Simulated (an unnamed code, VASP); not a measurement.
Pd in VASP and in the unnamed code

The input INCAR:

```
SYSTEM = Pd
  PREC = Accurate
  ENCUT = 520
  EDIFF = 1E-6
  ISMEAR = 0
  SIGMA = 0.1
  LREAL = .FALSE.
  LASPH = .TRUE.
  NELM = 100
  ALGO = Fast
  ISIF = 2
  LWAVE = .FALSE.
  LCHARG = .FALSE.
  GGA = PE
  NBANDS = 11
```

Contents of KPOINTS:

```
regular mesh
0
G
  18 18 18
  0 0 0
```

POSCAR

```
Pd
1.0
    0.0000000000      2.0186311590      2.0186311590
    2.0186311590      0.0000000000      2.0186311590
    2.0186311590      2.0186311590      0.0000000000
Pd
1
Direct
    0.0000000000      0.0000000000      0.0000000000
```

Input for the unnamed code:

```yaml
crystal:
  lattice:
    - [0.0, 2.018631159, 2.018631159]
    - [2.018631159, 0.0, 2.018631159]
    - [2.018631159, 2.018631159, 0.0]
  atoms:
    - { symbol: Pd, position: [0.0, 0.0, 0.0] }
basis:
  ecutwfc: 420
kpoints:
  mp_grid: { grid: [18, 18, 18] }
hamiltonian:
  xc: pbe
scf:
  occupations: { method: gaussian, width: 0.1 }
output:
  forces: true
  stress: true
  eigenvalues: true
  write_density: true
  write_potential: true
  elf: true
  volumetric_format: npy
```

Alike in both runs: task single point; functional PBE; k mesh 18 × 18 × 18; occupations gaussian, width 0.1 eV; no spin polarisation.

```csv
,VASP,unnamed code
version,VASP 6.6.1,unnamed code
potentials or method,"VASP PAW PBE potentials, release 64 (Pd)","scalar-relativistic, plane waves, PAW"
plane-wave cutoff (eV),520,420
valence electrons in the cell,10,18
```

The unnamed code gave:

| Item | Value |
| --- | --- |
| gap on the k mesh at the Fermi level (eV) | none |
| pressure (GPa) | -9.9 |

Which values does VASP return?

gap on the k mesh at the Fermi level (eV): none; pressure (GPa): -10.0.

A gap of «none» marks a metal or a gap that the smearing closes. VASP's potentials hold 10 valence electrons a cell and the unnamed code's 18, so a difference there can come from the potentials and not from the codes.

Run times:

|  | VASP | unnamed code |
| --- | --- | --- |
| wall time | not given | 6.5 s |
| run on | 1 core | 1 thread |
| processor | Intel Xeon 6975P-C (Granite Rapids) | not recorded |
| launch command | `mpirun -np 1 vasp_std > vasp.out` | `dft run input.yaml --threads 1 --pin off --max-ram 1331MiB --backend cpu --events-out ev --progress --plain --runs-dir out` |

Each run was timed once on a shared host, so it is rough. A time includes anything else that the run computed. The unnamed code was a development build. These times show the scale of the cost.
